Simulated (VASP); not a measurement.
# Sb (R-3m) in VASP: relaxation of cell and atoms with LDA

Aim: the relaxation of cell and atoms of Sb with LDA.

Program: VASP 6.6.1. These are calculated values, not measurements. Logs are shortened: lines on timing, memory, paths and dates and some standing lists are left out, and cuts for length are marked.

## (1) The cell of the first run

Symmetry: R-3m, No. 166, trigonal system. Conventional cell: a = 4.308 Å, b = 4.308 Å, c = 11.274 Å, α = 90.00°, β = 90.00°, γ = 120.00°. Sb (site symmetry 3m) has 6 Sb at 2.91 to 3.35 Å within 3.8 Å.

## (2) Relaxation of cell and atoms, LDA, target pressure 40 GPa, at which the enthalpy is minimised

File INCAR:

```
PREC = Accurate
ENCUT = 500
EDIFF = 1E-7
ISMEAR = -1
SIGMA = 0.1
LREAL = F
LASPH = T
NELM = 120
ALGO = Normal
ISIF = 3
LWAVE = F
LCHARG = F
IBRION = 2
NSW = 80
EDIFFG = -0.01
PSTRESS = 400.0
GGA_COMPAT = F
NELMIN = 4
```

File KPOINTS:

```
Automatic mesh
0
Gamma
  6 6 6
```

File POSCAR:

```
Sb
1.0
    2.1542000000      1.2437300000      3.7580000000
   -2.1542000000      1.2437300000      3.7580000000
    0.0000000000     -2.4874600000      3.7580000000
Sb
2
Direct
    0.2334900000      0.2334900000      0.2334900000
    0.7665100000      0.7665100000      0.7665100000
```

Potentials or basis: VASP PAW LDA potentials, release 64 (Sb).

On the command line:

```bash
$ cat potpaw_LDA.64/Sb/POTCAR > POTCAR
$ mpirun -np 1 vasp_std > vasp.out
```

OUTCAR:

```text
PREC = Accurate
   ENCUT = 500
   EDIFF = 1E-7
   ISMEAR = -1
   LREAL = F
   LASPH = T
   NELM = 120
   ISIF = 3
   IBRION = 2
   NSW = 80
   EDIFFG = -0.01
   PSTRESS = 400.0
   NELMIN = 4

 ion  position               nearest neighbor table
   1  0.233  0.233  0.233-   2 2.91   2 2.91   2 2.91   2 3.35   2 3.35   2 3.35
   2  0.767  0.767  0.767-   1 2.91   1 2.91   1 2.91   1 3.35   1 3.35   1 3.35

  LATTYP: Found a trigonal (rhomboedric) cell.
 ALAT       =     4.5066623962
 COS(alpha) =     0.5430245193

  Lattice vectors:

 A1 = (   2.1542000000,   1.2437300000,   3.7580000000)
 A2 = (  -2.1542000000,   1.2437300000,   3.7580000000)
 A3 = (   0.0000000000,  -2.4874600000,   3.7580000000)

Analysis of symmetry for initial positions (statically):
=====================================================================
 Subroutine PRICEL returns:
 Original cell was already a primitive cell.

 Routine SETGRP: Setting up the symmetry group for a
 trigonal (rhombohedral) supercell.

 Subroutine GETGRP returns: Found 12 space group operations
 (whereof 12 operations were pure point group operations)
 out of a pool of 12 trial point group operations.

The static configuration has the point symmetry D_3d.

Analysis of symmetry for dynamics (positions and initial velocities):
=====================================================================
 Subroutine PRICEL returns:
 Original cell was already a primitive cell.

 Routine SETGRP: Setting up the symmetry group for a
 trigonal (rhombohedral) supercell.

 Subroutine GETGRP returns: Found 12 space group operations
 (whereof 12 operations were pure point group operations)
 out of a pool of 12 trial point group operations.

The dynamic configuration has the point symmetry D_3d.

 Subroutine INISYM returns: Found 12 space group operations
 (whereof 12 operations are pure point group operations),
 and found     1 'primitive' translations

----------------------------------------------------------------------------------------

                                     Primitive cell

  volume of cell :      60.4116

  direct lattice vectors                    reciprocal lattice vectors
     2.154200000  1.243730000  3.758000000     0.232104726  0.134005505  0.088699663
    -2.154200000  1.243730000  3.758000000    -0.232104726  0.134005505  0.088699663
     0.000000000 -2.487460000  3.758000000     0.000000000 -0.268011010  0.088699663

  length of vectors
[... 61 lines left out ...]
  0.500000  0.500000  0.166667      6.000000
 -0.333333  0.500000  0.166667     12.000000
 [... further k-points ...]
   k-points           NKPTS =     32   k-points in BZ     NKDIM =     32   number of bands    NBANDS=      9
   number of dos      NEDOS =    301   number of ions     NIONS =      2
   total plane-waves  NPLWV =  46656
   dimension x,y,z NGX =    36 NGY =   36 NGZ =   36
   dimension x,y,z NGXF=    72 NGYF=   72 NGZF=   72
   ions per type =               2
   NGX,Y,Z   is equivalent  to a cutoff of  13.28, 13.28, 13.28 a.u.
   NGXF,Y,Z  is equivalent  to a cutoff of  26.56, 26.56, 26.56 a.u.
 SYSTEM =  unknown system
   PREC   = accura    normal or accurate (medium, high low for compatibility)
   ISTART =      0    job   : 0-new  1-cont  2-samecut
   ICHARG =      2    charge: 1-file 2-atom 10-const
   ISPIN  =      1    spin polarized calculation?
   LNONCOLLINEAR =      F non collinear calculations
   LSORBIT =      F    spin-orbit coupling
   LASPH  =      T    aspherical Exc in radial PAW
   ENCUT  =  500.0 eV  36.75 Ry    6.06 a.u.   8.22  8.22  8.22*2*pi/ulx,y,z
   NELM   =    120;   NELMIN=  4; NELMDL= -5     # of ELM steps
   EDIFF  = 0.1E-06   stopping-criterion for ELM
   LREAL  =      F    real-space projection
   EDIFFG = -.1E-01   stopping-criterion for IOM
   NSW    =     80    number of steps for IOM
   IBRION =      2    ionic relax: 0-MD 1-quasi-New 2-CG
   NFREE  =      1    steps in history (QN), initial steepest desc. (CG)
   ISIF   =      3    stress and relaxation
   ISYM   =      2    0-nonsym 1-usesym 2-fastsym
   POTIM  = 0.5000    time-step for ionic-motion
   TEBEG  =    0.0;   TEEND  =   0.0 temperature during run
   PSTRESS=  400.0 pullay stress
   NELECT =      10.0000    total number of electrons
   NUPDOWN=      -1.0000    fix difference up-down
   EMIN   =  10.00;   EMAX   =-10.00  energy-range for DOS
   EFERMI =   0.00;   METHOD = LEGACY
   ISMEAR =    -1;   SIGMA  =   0.10  broadening in eV -4-tet -1-fermi 0-gaus
   EFERMI_NEDOS =   21; number of points for ismear=-14 and -15
   IALGO  =     38    algorithm
   IMIX   =      4    mixing-type and parameters
     AMIX     =   0.40;   BMIX     =  1.00
     AMIX_MAG =   1.60;   BMIX_MAG =  1.00
  volume/ion in A,a.u.               =      30.21       203.84
  Fermi-wavevector in a.u.,A,eV,Ry     =   0.898879  1.698636 10.993293  0.807984
  Thomas-Fermi vector in A             =   2.021644
   LORBIT       =      0    0 simple, 1 ext, 2 COOP (PROOUT), +10 PAW based schemes
   GGA     = CA    functional components
   LHFCALC =     F    Hartree Fock is set to
   AEXX    =    0.0000 exact exchange contribution
   IVDW    =     0    specifies the selected vdW correction
   LEPSILON=     F    determine dielectric tensor
   LRPA    =     F    only Hartree local field effects (RPA)
 conjugate gradient relaxation of ions
 non-spin polarized calculation
  energy-cutoff  :      500.00
  volume of cell :       60.41
 maximum number of plane-waves:      1554
 NGX is ok and might be reduce to    36

--------------------------------------- Ionic step        1  -------------------------------------------

 number of electron      10.0000000 magnetization

 Free energy of the ion-electron system (eV)
  ---------------------------------------------------
  ext. energy  EPLUGINS =         0.00000000
  ---------------------------------------------------
  free energy    TOTEN  =        -9.64160078 eV

  energy without entropy =       -9.63130951  energy(sigma->0) =       -9.63645515

 E-fermi :   7.1285     XC(G=0):  -9.7184

 val. band max:        6.8975349616   @ k =   0.5000  -0.0000   0.0000
 cond. band min:       7.1641043457   @ k =   0.3333   0.1667   0.1667
 fundamental gap:      0.2665693841
 Fermi energy:         7.1285099159
[... 694 lines left out ...]
  energy  without entropy=       -9.2225478006  energy(sigma->0) =       -9.22730142

  enthalpy is  TOTEN    =         3.2152240654 eV   P V=       12.4472791129

[... ionic steps 4 to 58 ...]

--------------------------------------- Ionic step       59  -------------------------------------------

 number of electron      10.0000060 magnetization

------------------------ aborting loop because EDIFF is reached ----------------------------------------
[... 71 lines left out ...]
--------------------------------------- Ionic step       61  -------------------------------------------

 number of electron      10.0000073 magnetization

 Free energy of the ion-electron system (eV)
  ---------------------------------------------------
  ext. energy  EPLUGINS =         0.00000000
  ---------------------------------------------------
  free energy    TOTEN  =        -7.91951306 eV

  energy without entropy =       -7.89352072  energy(sigma->0) =       -7.90651689

 E-fermi :  13.6305     XC(G=0): -11.8732

 val. band max:       13.6105087044   @ k =   0.5000   0.1667   0.1667
 cond. band min:      13.8243576519   @ k =   0.5000   0.5000   0.0000
 fundamental gap:      0.2138489474
 Fermi energy:        13.6304848643
[... 321 lines left out ...]
  energy  without entropy=       -7.8935207183  energy(sigma->0) =       -7.90651689

  enthalpy is  TOTEN    =         1.6986937265 eV   P V=        9.6182067825

 reached required accuracy - stopping structural energy minimisation
```

OSZICAR:

```text
N       E                     dE             d eps       ncg     rms          rms(c)
DAV:   1     0.395320000628E+02    0.39532E+02   -0.35499E+03   576   0.847E+02
DAV:   2    -0.814451439444E+01   -0.47677E+02   -0.46388E+02   868   0.126E+02
DAV:   3    -0.965450901411E+01   -0.15100E+01   -0.15058E+01   722   0.288E+01
DAV:   4    -0.966687989627E+01   -0.12371E-01   -0.12366E-01   684   0.306E+00
[... 495 lines left out ...]
       N       E                     dE             d eps       ncg     rms          rms(c)
DAV:   1    -0.791951260768E+01   -0.23642E-02   -0.53166E-05   714   0.506E-02    0.453E-03
DAV:   2    -0.791951270977E+01   -0.10209E-06   -0.21485E-06   616   0.116E-02    0.288E-03
DAV:   3    -0.791951301036E+01   -0.30059E-06   -0.46934E-07   622   0.422E-03    0.472E-04
DAV:   4    -0.791951305601E+01   -0.45651E-07   -0.10790E-08   301   0.923E-04
  61 F= 0.16986937E+01 E0= 0.17116899E+01  d E =-.304410E-03
```

It took 12 min on 1 thread of Intel Xeon (Emerald Rapids), shared host; peak memory 0.2 GiB.

What came out:

| Quantity | Value |
| --- | --- |
| Free energy | -7.9195 eV |
| Relaxed volume | 19.26 Å³/atom |
| Relaxed cell | a = 5.241 Å, b = 5.241 Å, c = 5.242 Å, α = 33.25°, β = 33.25°, γ = 33.23° |
| Space group after relaxing (to 0.1 Å) | Fm-3m (No. 225) |
| Energy change on relaxing (the run minimises the enthalpy) | +861.0 meV/atom |
| Ionic steps | 61 |
| Pressure after relaxing | 40.0 GPa |
| Largest force after relaxing | 0.009 eV/Å |
| Band gap on the k mesh | zero (bands 5 and 6 overlap by 9.67 eV) |

Forces on the atoms (eV/Å):
```
Sb   0.000  0.000  0.009
Sb   0.000  0.000 -0.009
```

Step by step:
| step | energy change (eV) | largest force (eV/Å) | pressure (GPa) | volume (Å³) |
| --- | --- | --- | --- | --- |
| 1 | 0.0000 | 0.0050 | -0.89 | 60.41 |
| 3 | 0.4095 | 1.2698 | 16.18 | 49.86 |
| 5 | 1.5984 | 2.7212 | 41.84 | 42.95 |
| 7 | 1.5676 | 0.7063 | 42.43 | 41.67 |
| 9 | 0.9778 | 0.0010 | 29.33 | 44.19 |
| 11 | 1.4296 | 0.0741 | 39.19 | 42.05 |
| 13 | 1.5660 | 0.9327 | 41.21 | 41.49 |
| 15 | 1.4956 | 0.3820 | 40.02 | 41.65 |
| 17 | 1.8543 | 0.3878 | 45.42 | 40.09 |
| 19 | 6.2585 | 1.1171 | 138.83 | 30.10 |
| 21 | 3.1552 | 0.4137 | 71.85 | 34.81 |
| 23 | 3.1570 | 0.4220 | 71.92 | 34.80 |
| 25 | 3.1659 | 0.4707 | 72.16 | 34.73 |
| 27 | 3.2185 | 0.5965 | 73.50 | 34.44 |
| 29 | 3.2389 | 0.6065 | 74.13 | 34.33 |
| 31 | 3.2896 | 0.5896 | 75.96 | 34.11 |
| 33 | 3.2569 | 0.5829 | 75.21 | 34.18 |
| 35 | 3.0633 | 0.5046 | 70.96 | 34.60 |
| 37 | 2.6310 | 0.4805 | 59.58 | 36.24 |
| 39 | 2.6890 | 0.5127 | 61.54 | 35.88 |
| 41 | 2.6179 | 0.4608 | 60.28 | 35.95 |
| 43 | 1.7848 | 0.2716 | 41.55 | 38.35 |
| 45 | 1.6497 | 0.2510 | 38.28 | 38.86 |
| 47 | 1.6841 | 0.2025 | 39.04 | 38.70 |
| 49 | 1.6996 | 0.1826 | 39.37 | 38.63 |
| 51 | 1.7554 | 0.1052 | 40.77 | 38.40 |
| 53 | 1.7367 | 0.0600 | 40.34 | 38.47 |
| 55 | 1.7142 | 0.0061 | 39.82 | 38.56 |
| 57 | 1.7199 | 0.0114 | 39.95 | 38.54 |
| 59 | 1.7222 | 0.0109 | 40.00 | 38.53 |
| 61 | 1.7221 | 0.0086 | 40.01 | 38.53 |

Final structure:
```xyz
2
Lattice="1.4989 0.8659 4.9472 -1.4989 0.8659 4.9472 0.0000 -1.7318 4.9472" Properties=species:S:1:pos:R:3 pbc="T T T"
Sb    0.0000    0.0000    3.7098
Sb    0.0000    0.0000   11.1316
```

Caveat: the cell is relaxed towards a set pressure, so the run minimises the enthalpy, not the energy; the volume moved by over 15 % at a fixed basis, so the end points are rough; spin-orbit coupling is left out, which moves the levels of the heavy elements. Zero-point motion and thermal expansion aren't in these numbers.

The gap in the log of VASP goes by the Fermi energy; the results here count the filled bands.